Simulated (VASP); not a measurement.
# ZnSe (F-43m) in VASP: single point with PBE

Aim: the single point of ZnSe with PBE.

Everything below comes from runs of VASP 6.6.1. Logs are shortened: lines on timing, memory, paths and dates and some standing lists are left out, and cuts for length are marked.

## 1. The cell of the first run

Symmetry: F-43m, No. 216, cubic system. The conventional cell has a = 5.665 Å, b = 5.665 Å, c = 5.665 Å, α = 90.00°, β = 90.00°, γ = 90.00°. Within 3.2 Å of Zn (site symmetry -43m) lie 4 Se at 2.45 Å. Within 3.2 Å of Se (site symmetry -43m) lie 4 Zn at 2.45 Å.

## 2. Single point, PBE

The input, INCAR:

```
PREC = Accurate
ENCUT = 500
EDIFF = 1E-6
ISMEAR = 0
SIGMA = 0.01
LREAL = Auto
LASPH = T
NELM = 120
ALGO = Normal
ISIF = 2
LWAVE = F
LCHARG = F
GGA = PE
NBANDS = 166
GGA_COMPAT = F
```

The input, KPOINTS:

```
Automatic mesh
0
Gamma
  1 1 1
```

The input, POSCAR:

```
ZnSe
1.0
   -5.6648850000      5.6648850000     -5.6648850000
    5.6648850000      5.6648850000      5.6648850000
    5.6648850000     -5.6648850000     -5.6648850000
Zn Se
16 16
Direct
    0.0000000000      0.0000000000      0.0000000000
    0.0000000000      0.2500000000      0.7500000000
    0.0000000000      0.5000000000      0.5000000000
    0.0000000000      0.7500000000      0.2500000000
    0.2500000000      0.0000000000      0.7500000000
    0.2500000000      0.2500000000      0.5000000000
    0.2500000000      0.5000000000      0.2500000000
    0.2500000000      0.7500000000      0.0000000000
    0.5000000000      0.0000000000      0.5000000000
    0.5000000000      0.2500000000      0.2500000000
    0.5000000000      0.5000000000      0.0000000000
    0.5000000000      0.7500000000      0.7500000000
    0.7500000000      0.0000000000      0.2500000000
    0.7500000000      0.2500000000      0.0000000000
    0.7500000000      0.5000000000      0.7500000000
    0.7500000000      0.7500000000      0.5000000000
    0.0000000000      0.0000000000      0.2500000000
    0.0000000000      0.2500000000      0.0000000000
    0.0000000000      0.5000000000      0.7500000000
    0.0000000000      0.7500000000      0.5000000000
    0.2500000000      0.0000000000      0.0000000000
    0.2500000000      0.2500000000      0.7500000000
    0.2500000000      0.5000000000      0.5000000000
    0.2500000000      0.7500000000      0.2500000000
    0.5000000000      0.0000000000      0.7500000000
    0.5000000000      0.2500000000      0.5000000000
    0.5000000000      0.5000000000      0.2500000000
    0.5000000000      0.7500000000      0.0000000000
    0.7500000000      0.0000000000      0.5000000000
    0.7500000000      0.2500000000      0.2500000000
    0.7500000000      0.5000000000      0.0000000000
    0.7500000000      0.7500000000      0.7500000000
```

Potentials or basis: VASP PAW PBE potentials, release 64 (Zn, Se).

The run is started by

```sh
cat potpaw_PBE.64/Zn/POTCAR potpaw_PBE.64/Se/POTCAR > POTCAR
mpirun -np 1 vasp_gam > vasp.out
```

OUTCAR:

```text
PREC = Accurate
   ENCUT = 500
   EDIFF = 1E-6
   ISMEAR = 0
   LREAL = Auto
   LASPH = T
   NELM = 120
   ISIF = 2
   GGA = PE

 ion  position               nearest neighbor table
   1  0.000  0.000  0.000-  17 2.45  18 2.45  21 2.45  32 2.45
   2  0.000  0.250  0.750-  18 2.45  19 2.45  22 2.45  29 2.45
   3  0.000  0.500  0.500-  19 2.45  20 2.45  23 2.45  30 2.45
   4  0.000  0.750  0.250-  17 2.45  20 2.45  24 2.45  31 2.45
   5  0.250  0.000  0.750-  20 2.45  21 2.45  22 2.45  25 2.45
   6  0.250  0.250  0.500-  17 2.45  22 2.45  23 2.45  26 2.45
[... 24 lines left out ...]
  31  0.750  0.500  0.000-   4 2.45  11 2.45  14 2.45  15 2.45
  32  0.750  0.750  0.750-   1 2.45  12 2.45  15 2.45  16 2.45

  LATTYP: Found a body centered cubic cell.
 ALAT       =    11.3297700000

  Lattice vectors:

 A1 = (  -5.6648850000,   5.6648850000,  -5.6648850000)
 A2 = (   5.6648850000,   5.6648850000,   5.6648850000)
 A3 = (   5.6648850000,  -5.6648850000,  -5.6648850000)

Analysis of symmetry for initial positions (statically):
=====================================================================
 Subroutine PRICEL returns following result:

  LATTYP: Found a face centered cubic cell.
 ALAT       =     5.6648850000

  Lattice vectors:

 A1 = (   2.8324425000,   0.0000000000,   2.8324425000)
 A2 = (  -0.0000000000,  -2.8324425000,   2.8324425000)
 A3 = (   2.8324425000,  -2.8324425000,  -0.0000000000)

  16 primitive cells build up your supercell.

 Routine SETGRP: Setting up the symmetry group for a
 body centered cubic supercell.

 Subroutine GETGRP returns: Found 24 space group operations
 (whereof 24 operations were pure point group operations)
 out of a pool of 48 trial point group operations.

The static configuration has the point symmetry T_d .

Analysis of symmetry for dynamics (positions and initial velocities):
=====================================================================
 Subroutine PRICEL returns following result:

  LATTYP: Found a face centered cubic cell.
 ALAT       =     5.6648850000

  Lattice vectors:

 A1 = (   2.8324425000,   0.0000000000,   2.8324425000)
 A2 = (  -0.0000000000,  -2.8324425000,   2.8324425000)
 A3 = (   2.8324425000,  -2.8324425000,  -0.0000000000)

  16 primitive cells build up your supercell.

 Routine SETGRP: Setting up the symmetry group for a
 body centered cubic supercell.

 Subroutine GETGRP returns: Found 24 space group operations
 (whereof 24 operations were pure point group operations)
 out of a pool of 48 trial point group operations.

The dynamic configuration has the point symmetry T_d .

 Subroutine INISYM returns: Found 24 space group operations
 (whereof 24 operations are pure point group operations),
 and found    16 'primitive' translations

----------------------------------------------------------------------------------------

                                     Primitive cell

  volume of cell :      45.4478

  direct lattice vectors                    reciprocal lattice vectors
     2.832442500  0.000000000  2.832442500     0.176526090  0.176526090  0.176526090
    -0.000000000 -2.832442500  2.832442500    -0.176526090 -0.176526090  0.176526090
     2.832442500 -2.832442500 -0.000000000     0.176526090 -0.176526090 -0.176526090

  length of vectors
     4.005678598  4.005678598  4.005678598     0.305752157  0.305752157  0.305752157

  position of ions in fractional coordinates (direct lattice)
     0.000000000  0.000000000  0.000000000
     0.750000000  0.750000000  0.750000000

  ion indices of the primitive-cell ions
   primitive index   ion index
                 1           1
                 2          17

----------------------------------------------------------------------------------------

 KPOINTS: Automatic mesh

Automatic generation of k-mesh.
 Grid dimensions read from file:
 generate k-points for:    1    1    1

 Generating k-lattice:

  Cartesian coordinates                     Fractional coordinates (reciprocal lattice)
     0.000000000  0.088263045 -0.088263045     1.000000000  0.000000000  0.000000000
     0.088263045  0.088263045  0.000000000     0.000000000  1.000000000  0.000000000
     0.088263045  0.000000000 -0.088263045     0.000000000  0.000000000  1.000000000

  Length of vectors
     0.124822795  0.124822795  0.124822795

  Shift w.r.t. Gamma in fractional coordinates (k-lattice)
     0.000000000  0.000000000  0.000000000

 Subroutine IBZKPT returns following result:
 ===========================================

 Found      1 irreducible k-points:

 Following reciprocal coordinates:
            Coordinates               Weight
  0.000000  0.000000  0.000000      1.000000
   k-points           NKPTS =      1   k-points in BZ     NKDIM =      1   number of bands    NBANDS=    166
   number of dos      NEDOS =    301   number of ions     NIONS =     32
   total plane-waves  NPLWV = 373248
   dimension x,y,z NGX =    72 NGY =   72 NGZ =   72
   dimension x,y,z NGXF=   144 NGYF=  144 NGZF=  144
   ions per type =              16  16
   NGX,Y,Z   is equivalent  to a cutoff of  12.20, 12.20, 12.20 a.u.
   NGXF,Y,Z  is equivalent  to a cutoff of  24.40, 24.40, 24.40 a.u.
 SYSTEM =  unknown system
   PREC   = accura    normal or accurate (medium, high low for compatibility)
   ISTART =      0    job   : 0-new  1-cont  2-samecut
   ICHARG =      2    charge: 1-file 2-atom 10-const
   ISPIN  =      1    spin polarized calculation?
   LNONCOLLINEAR =      F non collinear calculations
   LSORBIT =      F    spin-orbit coupling
   LASPH  =      T    aspherical Exc in radial PAW
   ENCUT  =  500.0 eV  36.75 Ry    6.06 a.u.  17.89 17.89 17.89*2*pi/ulx,y,z
   NELM   =    120;   NELMIN=  2; NELMDL= -5     # of ELM steps
   EDIFF  = 0.1E-05   stopping-criterion for ELM
   LREAL  =      T    real-space projection
   EDIFFG = 0.1E-04   stopping-criterion for IOM
   NSW    =      0    number of steps for IOM
   IBRION =     -1    ionic relax: 0-MD 1-quasi-New 2-CG
   NFREE  =      0    steps in history (QN), initial steepest desc. (CG)
   ISIF   =      2    stress and relaxation
   ISYM   =      2    0-nonsym 1-usesym 2-fastsym
   POTIM  = 0.5000    time-step for ionic-motion
   TEBEG  =    0.0;   TEEND  =   0.0 temperature during run
   PSTRESS=    0.0 pullay stress
   NELECT =     288.0000    total number of electrons
   NUPDOWN=      -1.0000    fix difference up-down
   EMIN   =  10.00;   EMAX   =-10.00  energy-range for DOS
   EFERMI =   0.00;   METHOD = LEGACY
   ISMEAR =     0;   SIGMA  =   0.01  broadening in eV -4-tet -1-fermi 0-gaus
   EFERMI_NEDOS =   21; number of points for ismear=-14 and -15
   IALGO  =     38    algorithm
   IMIX   =      4    mixing-type and parameters
     AMIX     =   0.40;   BMIX     =  1.00
     AMIX_MAG =   1.60;   BMIX_MAG =  1.00
  volume/ion in A,a.u.               =      22.72       153.35
  Fermi-wavevector in a.u.,A,eV,Ry     =   1.202249  2.271922 19.665910  1.445404
  Thomas-Fermi vector in A             =   2.338036
   LORBIT       =      0    0 simple, 1 ext, 2 COOP (PROOUT), +10 PAW based schemes
   GGA     = PE    functional components
   LHFCALC =     F    Hartree Fock is set to
   AEXX    =    0.0000 exact exchange contribution
   IVDW    =     0    specifies the selected vdW correction
   LEPSILON=     F    determine dielectric tensor
   LRPA    =     F    only Hartree local field effects (RPA)
 non-spin polarized calculation
 Gauss-broadening in eV      SIGMA  =   0.01
  energy-cutoff  :      500.00
  volume of cell :      727.17
 maximum number of plane-waves:      9267
 NGX is ok and might be reduce to    70

 number of electron     288.0000305 magnetization

 Free energy of the ion-electron system (eV)
  ---------------------------------------------------
  ext. energy  EPLUGINS =         0.00000000
  ---------------------------------------------------
  free energy    TOTEN  =       -94.23182621 eV

  energy without entropy =      -94.23182621  energy(sigma->0) =      -94.23182621

 E-fermi :   1.7298     XC(G=0):  -9.3040

 val. band max:        1.6776594390   @ k =   0.0000   0.0000   0.0000
 cond. band min:       2.9538398457   @ k =   0.0000   0.0000   0.0000
 fundamental gap:      1.2761804067
 Fermi energy:         1.7298034601

 k-point     1 :       0.0000    0.0000    0.0000
  band No.  band energies     occupation
      1     -11.5833      2.00000
      2     -10.8053      2.00000
      3     -10.8053      2.00000
      4     -10.8053      2.00000
      5     -10.8053      2.00000
      6     -10.8053      2.00000
[... 148 lines left out ...]
    155       5.7950      0.00000
    156       5.7950      0.00000
 [bands above 156 left out]

------------------------ aborting loop because EDIFF is reached ----------------------------------------

  FORCE on cell =-STRESS in cart. coord.  units (eV):
  Direction    XX          YY          ZZ          XY          YZ          ZX
  --------------------------------------------------------------------------------------
  -------------------------------------------------------------------------------------
  Total       13.3363253     13.3363253     13.3363253      0.0000000      0.0000000      0.0000000
  in kB       29.3841733     29.3841733     29.3841733      0.0000000      0.0000000      0.0000000
  external PRESSURE =      29.3841733 kB  Pullay stress =       0.0000000 kB

 VOLUME and BASIS-vectors are now :
 -----------------------------------------------------------------------------
  energy-cutoff  :      500.00
  volume of cell :      727.17
      direct lattice vectors                 reciprocal lattice vectors
    -5.664885000  5.664885000 -5.664885000     0.000000000  0.088263045 -0.088263045
     5.664885000  5.664885000  5.664885000     0.088263045  0.088263045  0.000000000
     5.664885000 -5.664885000 -5.664885000     0.088263045  0.000000000 -0.088263045

 POSITION                                       TOTAL-FORCE (eV/Angst)
 -----------------------------------------------------------------------------------
      0.00000      0.00000      0.00000        -0.000000     -0.000000      0.000000
      5.66488     -2.83244     -2.83244         0.000000      0.000000      0.000000
      5.66488      0.00000      0.00000        -0.000000      0.000000      0.000000
      5.66488      2.83244      2.83244         0.000000      0.000000      0.000000
      2.83244     -2.83244     -5.66488        -0.000000      0.000000      0.000000
      2.83244      0.00000     -2.83244        -0.000000      0.000000      0.000000
[... 24 lines left out ...]
     -1.41622      7.08111     -1.41622         0.000000     -0.000000     -0.000000
      4.24866      4.24866     -4.24866         0.000000     -0.000000     -0.000000
 -----------------------------------------------------------------------------------
    total drift:                               -0.000016     -0.000015      0.000016

  FREE ENERGIE OF THE ION-ELECTRON SYSTEM (eV)
  ---------------------------------------------------
  free  energy   TOTEN  =       -94.2318262102 eV

  energy  without entropy=      -94.2318262102  energy(sigma->0) =      -94.23182621
```

Run time: 3.5 min. Hardware: 1 thread of Intel Xeon 8481C, shared host; peak memory 0.74 GiB.

Results:

```yaml
Free_energy: -94.2318 eV
Pressure: 2.9 GPa
Band_gap_on_the_k_mesh: 1.28 eV
```

Caveat: the k points lie up to 0.78 Å⁻¹ apart; an odd mesh through Γ misses points on the zone boundary, where band edges can lie.
